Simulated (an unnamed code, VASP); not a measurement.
**CsBi: VASP beside the unnamed code**

The input POSCAR:

```
CsBi
1.0
    0.0000000000      3.2981000000      3.2981000000
    3.2981000000      0.0000000000      3.2981000000
    3.2981000000      3.2981000000      0.0000000000
Cs Bi
1 1
Direct
    0.0000000000      0.0000000000      0.0000000000
    0.5000000000      0.5000000000      0.5000000000
```

Contents of INCAR.step1:

```
SYSTEM = CsBi
PREC = Accurate
ENCUT = 550
ISMEAR = -1
SIGMA = 0.1
LREAL = .False.
LASPH = .True.
NELM = 120
NBANDS = 19
GGA = PE
ALGO = Normal
EDIFF = 1E-5
LWAVE = .True.
LCHARG = .False.
GGA_COMPAT = .False.
```

Contents of INCAR.step2:

```
SYSTEM = CsBi
PREC = Accurate
ENCUT = 550
EDIFF = 1E-6
ISMEAR = -1
SIGMA = 0.1
LREAL = .False.
LASPH = .True.
NELM = 120
ALGO = Normal
ISIF = 2
LWAVE = .False.
LCHARG = .True.
METAGGA = R2SCAN
LMIXTAU = .True.
LELF = .True.
LVHAR = .True.
NBANDS = 19
ISTART = 1
GGA_COMPAT = .False.
```

The input KPOINTS:

```
Automatic mesh
0
Gamma
  5 5 5
  0 0 0
```

Input for the unnamed code:

```yaml
crystal:
  lattice:
    - [0.0, 3.2981, 3.2981]
    - [3.2981, 0.0, 3.2981]
    - [3.2981, 3.2981, 0.0]
  atoms:
    - { symbol: Cs, position: [0.0, 0.0, 0.0] }
    - { symbol: Bi, position: [0.5, 0.5, 0.5] }
  symmetry: { tolerance: 0.0003 }
kpoints:
  mp_grid: { grid: [5, 5, 5], shift: [0, 0, 0] }
magnetization:
  spin_polarized: false
scf:
  occupations: { method: fermi_dirac }
hamiltonian:
  pseudopotentials: { kind: paw }
  xc: r2scan
basis:
  ecutwfc: 500
  xc_grid: 3
output:
  forces: true
  stress: true
  eigenvalues: true
  write_density: true
  write_potential: true
  elf: true
  volumetric_format: npy
```

Alike in both runs: task single point; functional r2SCAN; k mesh 5 × 5 × 5; no spin polarisation.

|  | VASP | unnamed code |
| --- | --- | --- |
| version | VASP 6.6.1 | unnamed code |
| potentials or method | VASP PAW PBE potentials, release 64 (Cs_sv, Bi_d) | PAW plane waves |
| plane-wave cutoff (eV) | 550 | 500 |
| occupations | fermi-dirac, width 0.1 eV | fermi-dirac |
| valence electrons in the cell | 24 | 24 |

|  | VASP | unnamed code | unnamed code less VASP |
| --- | --- | --- | --- |
| gap on the k mesh at the Fermi level (eV) | none | none | - |
| pressure (GPa) | 13.8 | 13.6 | -0.16 |

VASP's potentials were made for PBE, not for r2SCAN. A gap of «none» marks a metal or a gap that the smearing closes.

Neither program's run includes spin-orbit coupling.

Run times:

|  | VASP | unnamed code |
| --- | --- | --- |
| wall time | not given | 4 s |
| run on | 1 core | 1 thread |
| processor | Intel Xeon (Emerald Rapids) | AMD EPYC 7R43 (Zen 3) |
| launch command | `mpirun -np 1 vasp_std > vasp.out` | `dft run input.yaml --threads 1 --pin off --max-ram 2560MiB --backend cpu --events-out ev --progress --plain --runs-dir out` |

Each time is that of a single run on a host shared with other jobs, which can slow it. A time includes anything else that the run computed. The unnamed code was a development build. These times show the scale of the cost.
